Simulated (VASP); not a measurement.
# H3Pt2 (Pm-3m) in VASP: notebook

H3Pt2 is run at these levels: PBE; tasks: single point, relaxation of cell and atoms.

Program: VASP 6.6.1. These are calculated values, not measurements. Logs are shortened: lines on timing, memory, paths and dates and some standing lists are left out, and cuts for length are marked.

## 1. The cell of the first run

Symmetry: Pm-3m, No. 221, cubic system. The conventional cell has a = 5.060 Å, b = 5.060 Å, c = 5.060 Å, α = 90.00°, β = 90.00°, γ = 90.00°. H (site symmetry 4mm) has 1 H at 0.80 Å within 1.1 Å. Pt (site symmetry 4/mmm) has 2 Pt at 2.53 Å and 8 H at 2.56 Å within 3.3 Å. Pt (site symmetry m-3m) has 6 Pt at 2.53 Å within 3.3 Å.

The cell was generated, and may not be a known phase.

## 2. Single point, PBE

Contents of INCAR:

```
SYSTEM = H3Pt2
  ALGO = Normal
  EDIFF = 1E-7
  ENCUT = 520
  GGA = PE
  ISIF = 2
  ISMEAR = 0
  LASPH = .TRUE.
  LCHARG = .TRUE.
  LELF = .TRUE.
  LREAL = .FALSE.
  LVHAR = .TRUE.
  LWAVE = .FALSE.
  NBANDS = 34
  NELM = 80
  PREC = Accurate
  SIGMA = 0.1
```

Contents of KPOINTS:

```
k-points
0
G
  8 8 8
  0 0 0
```

Contents of POSCAR:

```
H3Pt2
1.0
    5.0601437262      0.0000000000      0.0000000000
    0.0000000000      5.0601437262      0.0000000000
    0.0000000000      0.0000000000      5.0601437262
H Pt
6 4
Direct
    0.4213481106      0.0000000000      0.0000000000
    0.5786518894      0.0000000000      0.0000000000
    0.0000000000      0.4213481106      0.0000000000
    0.0000000000      0.5786518894      0.0000000000
    0.0000000000      0.0000000000      0.4213481106
    0.0000000000      0.0000000000      0.5786518894
    0.0000000000      0.5000000000      0.5000000000
    0.5000000000      0.0000000000      0.5000000000
    0.5000000000      0.5000000000      0.0000000000
    0.5000000000      0.5000000000      0.5000000000
```

Potentials or basis: VASP PAW PBE potentials, release 64 (H, Pt).

Command:

```
$ cat potpaw_PBE.64/H/POTCAR potpaw_PBE.64/Pt/POTCAR > POTCAR
$ mpirun -np 1 vasp_std > vasp.out
```

OUTCAR:

```text
SYSTEM = H3Pt2
   EDIFF = 1E-7
   ENCUT = 520
   GGA = PE
   ISIF = 2
   ISMEAR = 0
   LASPH = .TRUE.
   LREAL = .FALSE.
   NELM = 80
   PREC = Accurate

 ion  position               nearest neighbor table
   1  0.421  0.000  0.000-   2 0.80
   2  0.579  0.000  0.000-   1 0.80
   3  0.000  0.421  0.000-   4 0.80
   4  0.000  0.579  0.000-   3 0.80
   5  0.000  0.000  0.421-   6 0.80
   6  0.000  0.000  0.579-   5 0.80
   7  0.000  0.500  0.500-  10 2.53  10 2.53
   8  0.500  0.000  0.500-  10 2.53  10 2.53
   9  0.500  0.500  0.000-  10 2.53  10 2.53
  10  0.500  0.500  0.500-   7 2.53   8 2.53   9 2.53   9 2.53   8 2.53   7 2.53

  LATTYP: Found a simple cubic cell.
 ALAT       =     5.0601437262

  Lattice vectors:

 A1 = (   5.0601437262,   0.0000000000,   0.0000000000)
 A2 = (   0.0000000000,   5.0601437262,   0.0000000000)
 A3 = (   0.0000000000,   0.0000000000,   5.0601437262)

Analysis of symmetry for initial positions (statically):
=====================================================================
 Subroutine PRICEL returns:
 Original cell was already a primitive cell.

 Routine SETGRP: Setting up the symmetry group for a
 simple cubic supercell.

 Subroutine GETGRP returns: Found 48 space group operations
 (whereof 48 operations were pure point group operations)
 out of a pool of 48 trial point group operations.

The static configuration has the point symmetry O_h .

Analysis of symmetry for dynamics (positions and initial velocities):
=====================================================================
 Subroutine PRICEL returns:
 Original cell was already a primitive cell.

 Routine SETGRP: Setting up the symmetry group for a
 simple cubic supercell.

 Subroutine GETGRP returns: Found 48 space group operations
 (whereof 48 operations were pure point group operations)
 out of a pool of 48 trial point group operations.

The dynamic configuration has the point symmetry O_h .

 Subroutine INISYM returns: Found 48 space group operations
 (whereof 48 operations are pure point group operations),
 and found     1 'primitive' translations

----------------------------------------------------------------------------------------

                                     Primitive cell

  volume of cell :     129.5653

  direct lattice vectors                    reciprocal lattice vectors
     5.060143726  0.000000000  0.000000000     0.197622845  0.000000000  0.000000000
     0.000000000  5.060143726  0.000000000     0.000000000  0.197622845  0.000000000
     0.000000000  0.000000000  5.060143726     0.000000000  0.000000000  0.197622845

  length of vectors
     5.060143726  5.060143726  5.060143726     0.197622845  0.197622845  0.197622845

  position of ions in fractional coordinates (direct lattice)
     0.421348111  0.000000000  0.000000000
     0.578651889  0.000000000  0.000000000
     0.000000000  0.421348111  0.000000000
     0.000000000  0.578651889  0.000000000
     0.000000000  0.000000000  0.421348111
     0.000000000  0.000000000  0.578651889
     0.000000000  0.500000000  0.500000000
     0.500000000  0.000000000  0.500000000
     0.500000000  0.500000000  0.000000000
     0.500000000  0.500000000  0.500000000

  ion indices of the primitive-cell ions
   primitive index   ion index
                 1           1
                 2           2
                 3           3
                 4           4
                 5           5
                 6           6
                 7           7
                 8           8
                 9           9
                10          10

----------------------------------------------------------------------------------------

 KPOINTS: k-points

Automatic generation of k-mesh.
 Grid dimensions read from file:
 generate k-points for:    8    8    8

 Generating k-lattice:

  Cartesian coordinates                     Fractional coordinates (reciprocal lattice)
     0.024702856  0.000000000  0.000000000     0.125000000  0.000000000  0.000000000
     0.000000000  0.024702856  0.000000000     0.000000000  0.125000000  0.000000000
     0.000000000  0.000000000  0.024702856     0.000000000  0.000000000  0.125000000

  Length of vectors
     0.024702856  0.024702856  0.024702856

  Shift w.r.t. Gamma in fractional coordinates (k-lattice)
     0.000000000  0.000000000  0.000000000

 Subroutine IBZKPT returns following result:
 ===========================================

 Found     35 irreducible k-points:

 Following reciprocal coordinates:
            Coordinates               Weight
  0.000000  0.000000  0.000000      1.000000
  0.125000  0.000000  0.000000      6.000000
  0.250000  0.000000  0.000000      6.000000
  0.375000  0.000000  0.000000      6.000000
  0.500000  0.000000  0.000000      3.000000
  0.125000  0.125000  0.000000     12.000000
[... 16 lines left out ...]
  0.375000  0.375000  0.125000     24.000000
  0.500000  0.375000  0.125000     24.000000
 [... further k-points ...]
   k-points           NKPTS =     35   k-points in BZ     NKDIM =     35   number of bands    NBANDS=     34
   number of dos      NEDOS =    301   number of ions     NIONS =     10
   total plane-waves  NPLWV =  64000
   dimension x,y,z NGX =    40 NGY =   40 NGZ =   40
   dimension x,y,z NGXF=    80 NGYF=   80 NGZF=   80
   ions per type =               6   4
   NGX,Y,Z   is equivalent  to a cutoff of  13.14, 13.14, 13.14 a.u.
   NGXF,Y,Z  is equivalent  to a cutoff of  26.28, 26.28, 26.28 a.u.
 SYSTEM =  H3Pt2
   PREC   = accura    normal or accurate (medium, high low for compatibility)
   ISTART =      0    job   : 0-new  1-cont  2-samecut
   ICHARG =      2    charge: 1-file 2-atom 10-const
   ISPIN  =      1    spin polarized calculation?
   LNONCOLLINEAR =      F non collinear calculations
   LSORBIT =      F    spin-orbit coupling
   LASPH  =      T    aspherical Exc in radial PAW
   ENCUT  =  520.0 eV  38.22 Ry    6.18 a.u.   9.41  9.41  9.41*2*pi/ulx,y,z
   NELM   =     80;   NELMIN=  2; NELMDL= -5     # of ELM steps
   EDIFF  = 0.1E-06   stopping-criterion for ELM
   LREAL  =      F    real-space projection
   EDIFFG = 0.1E-05   stopping-criterion for IOM
   NSW    =      0    number of steps for IOM
   IBRION =     -1    ionic relax: 0-MD 1-quasi-New 2-CG
   NFREE  =      0    steps in history (QN), initial steepest desc. (CG)
   ISIF   =      2    stress and relaxation
   ISYM   =      2    0-nonsym 1-usesym 2-fastsym
   POTIM  = 0.5000    time-step for ionic-motion
   TEBEG  =    0.0;   TEEND  =   0.0 temperature during run
   PSTRESS=    0.0 pullay stress
   NELECT =      46.0000    total number of electrons
   NUPDOWN=      -1.0000    fix difference up-down
   EMIN   =  10.00;   EMAX   =-10.00  energy-range for DOS
   EFERMI =   0.00;   METHOD = LEGACY
   ISMEAR =     0;   SIGMA  =   0.10  broadening in eV -4-tet -1-fermi 0-gaus
   EFERMI_NEDOS =   21; number of points for ismear=-14 and -15
   IALGO  =     38    algorithm
   IMIX   =      4    mixing-type and parameters
     AMIX     =   0.40;   BMIX     =  1.00
     AMIX_MAG =   1.60;   BMIX_MAG =  1.00
  volume/ion in A,a.u.               =      12.96        87.43
  Fermi-wavevector in a.u.,A,eV,Ry     =   1.159217  2.190602 18.283279  1.343783
  Thomas-Fermi vector in A             =   2.295811
   LORBIT       =      0    0 simple, 1 ext, 2 COOP (PROOUT), +10 PAW based schemes
   GGA     = PE    functional components
   LHFCALC =     F    Hartree Fock is set to
   AEXX    =    0.0000 exact exchange contribution
   IVDW    =     0    specifies the selected vdW correction
   LEPSILON=     F    determine dielectric tensor
   LRPA    =     F    only Hartree local field effects (RPA)
 non-spin polarized calculation
 Gauss-broadening in eV      SIGMA  =   0.10
  energy-cutoff  :      520.00
  volume of cell :      129.57
 maximum number of plane-waves:      3532
 NGX is ok and might be reduce to    40

 number of electron      46.0000008 magnetization

 Free energy of the ion-electron system (eV)
  ---------------------------------------------------
  ext. energy  EPLUGINS =         0.00000000
  ---------------------------------------------------
  free energy    TOTEN  =       -36.32840823 eV

  energy without entropy =      -36.28298336  energy(sigma->0) =      -36.30569580

 E-fermi :   3.3612     XC(G=0):  -9.7048

 val. band max:        3.3516124148   @ k =   0.2500   0.0000   0.0000
 cond. band min:       3.3740317478   @ k =   0.5000   0.2500   0.0000
 fundamental gap:      0.0224193330
 Fermi energy:         3.3612311497

 k-point     1 :       0.0000    0.0000    0.0000
  band No.  band energies     occupation
      1      -5.3915      2.00000
      2      -3.8786      2.00000
      3      -3.8786      2.00000
      4      -2.6600      2.00000
      5      -2.2045      2.00000
      6      -2.2045      2.00000
[... 26 lines left out ...]
     33       9.8227      0.00000
     34       9.8227      0.00000

 k-point     2 :       0.1250    0.0000    0.0000
  band No.  band energies     occupation
      1      -5.3161      2.00000
      2      -3.9068      2.00000
      3      -3.8319      2.00000
      4      -2.6231      2.00000
      5      -2.2083      2.00000
      6      -2.0743      2.00000
[... 26 lines left out ...]
     33       9.8341      0.00000
     34      10.0375      0.00000
[... 775 lines left out ...]
     33      11.5796      0.00000
     34      12.0283      0.00000

 k-point    24 :       0.5000    0.3750    0.1250
  band No.  band energies     occupation
      1      -4.0410      2.00000
      2      -4.0309      2.00000
      3      -3.6320      2.00000
      4      -2.3940      2.00000
      5      -0.9109      2.00000
      6      -0.6743      2.00000
[... 26 lines left out ...]
     33      11.4337      0.00000
     34      11.8518      0.00000

 [... further k-points ...]

------------------------ aborting loop because EDIFF is reached ----------------------------------------

  FORCE on cell =-STRESS in cart. coord.  units (eV):
  Direction    XX          YY          ZZ          XY          YZ          ZX
  --------------------------------------------------------------------------------------
  -------------------------------------------------------------------------------------
  Total       -0.2286635     -0.2286635     -0.2286635     -0.0000000     -0.0000000      0.0000000
  in kB       -2.8276059     -2.8276059     -2.8276059     -0.0000000     -0.0000000      0.0000000
  external PRESSURE =      -2.8276059 kB  Pullay stress =       0.0000000 kB

 VOLUME and BASIS-vectors are now :
 -----------------------------------------------------------------------------
  energy-cutoff  :      520.00
  volume of cell :      129.57
      direct lattice vectors                 reciprocal lattice vectors
     5.060143726  0.000000000  0.000000000     0.197622845  0.000000000  0.000000000
     0.000000000  5.060143726  0.000000000     0.000000000  0.197622845  0.000000000
     0.000000000  0.000000000  5.060143726     0.000000000  0.000000000  0.197622845

 POSITION                                       TOTAL-FORCE (eV/Angst)
 -----------------------------------------------------------------------------------
      2.13208      0.00000      0.00000        -0.009829      0.000000      0.000000
      2.92806      0.00000      0.00000         0.009829     -0.000000     -0.000000
      0.00000      2.13208      0.00000         0.000000     -0.009829      0.000000
      0.00000      2.92806      0.00000        -0.000000      0.009829     -0.000000
      0.00000      0.00000      2.13208        -0.000000     -0.000000     -0.009829
      0.00000      0.00000      2.92806         0.000000     -0.000000      0.009829
      0.00000      2.53007      2.53007         0.000000      0.000000      0.000000
      2.53007      0.00000      2.53007         0.000000      0.000000      0.000000
      2.53007      2.53007      0.00000         0.000000      0.000000      0.000000
      2.53007      2.53007      2.53007         0.000000      0.000000      0.000000
 -----------------------------------------------------------------------------------
    total drift:                               -0.000000      0.000000     -0.000000

  FREE ENERGIE OF THE ION-ELECTRON SYSTEM (eV)
  ---------------------------------------------------
  free  energy   TOTEN  =       -36.3284082321 eV

  energy  without entropy=      -36.2829833628  energy(sigma->0) =      -36.30569580
```

Run time: 2.7 min. Hardware: 1 thread of Intel Xeon Platinum 8259CL at 2.50GHz (Skylake/Cascade Lake), shared host; peak memory 0.31 GiB.

What came out:

```yaml
Free_energy: -36.3284 eV
Pressure: -0.3 GPa
Largest_force: 0.010 eV/Å
Band_gap_on_the_k_mesh: zero (bands 23 and 24 overlap by 1.54 eV)
```

Forces in eV/Å, atoms in the order of the input:
```
H   -0.010  0.000  0.000
H    0.010  0.000  0.000
H    0.000 -0.010  0.000
H    0.000  0.010  0.000
H    0.000  0.000 -0.010
H    0.000  0.000  0.010
Pt   0.000  0.000  0.000
Pt   0.000  0.000  0.000
Pt   0.000  0.000  0.000
Pt   0.000  0.000  0.000
```

Caveat: spin-orbit coupling is left out, which moves the levels of the heavy elements.

(Continued in part 2 of 2.)

The gap in the log of VASP goes by the Fermi energy; the results here count the filled bands.